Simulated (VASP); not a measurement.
Write the native input for VASP 6.6.1 that does the following.

| Property | Result |
| --- | --- |
| Task | relaxation of cell and atoms |
| Functional | LDA |
| Potentials or basis | VASP PAW LDA potentials, release 64 (Ca_sv) |
| Cutoff | 600 eV |
| k mesh | 13 × 13 × 13 |
| Occupations | fermi-dirac, width 0.08 eV |
| Spin | no spin polarisation |
| Target pressure | 20 GPa |
| Dipole correction | no |
| Further INCAR settings | ALGO = Normal; EDIFF = 1e-07; IBRION = 2; EDIFFG = -0.005; NSW = 32; ISIF = 3 |

The structure of Ca lies in POSCAR:

```
Ca
1.0
    2.7686166755      0.0000000000      0.0000000000
    0.0000000000      2.7686166755      0.0000000000
    0.0000000000      0.0000000000      2.7686166755
Ca
1
Direct
    0.0000000000      0.0000000000      0.0000000000
```

This isn't the form of Ca at room conditions, which is fcc.

One way to write it, as run:

INCAR

```
ALGO = Normal ; EDIFF = 1E-7
EDIFFG = -0.005 ; ENCUT = 600
IBRION = 2 ; ISIF = 3
ISMEAR = -1 ; LASPH = True
LCHARG = False ; LREAL = False
LWAVE = False ; NELM = 60
NSW = 32 ; PREC = Accurate
PSTRESS = 200.0 ; SIGMA = 0.08
```

KPOINTS

```
k-points
0
Gamma
  13 13 13
```

Potentials or basis: VASP PAW LDA potentials, release 64 (Ca_sv).

Launch:

```sh
$ cat potpaw_LDA.64/Ca_sv/POTCAR > POTCAR
$ mpirun -np 1 vasp_std > vasp.out
```

Results of the run:

```json
{
 "Relaxed volume": "21.32 Å³/atom",
 "Relaxed cell": "a = 2.773 Å, b = 2.773 Å, c = 2.773 Å, α = 90.00°, β = 90.00°, γ = 90.00°",
 "Space group after relaxing (to 0.1 Å)": "Pm-3m (No. 221)",
 "Energy change on relaxing (the run minimises the enthalpy)": "-12.6 meV/atom",
 "Ionic steps": "3",
 "Pressure after relaxing": "20.0 GPa"
}
```

Caveat: the cell is relaxed towards a set pressure, so the run minimises the enthalpy, not the energy.

Wall time 40 s on 1 thread of Intel Xeon 8259CL (shared host), peak memory 0.15 GiB.
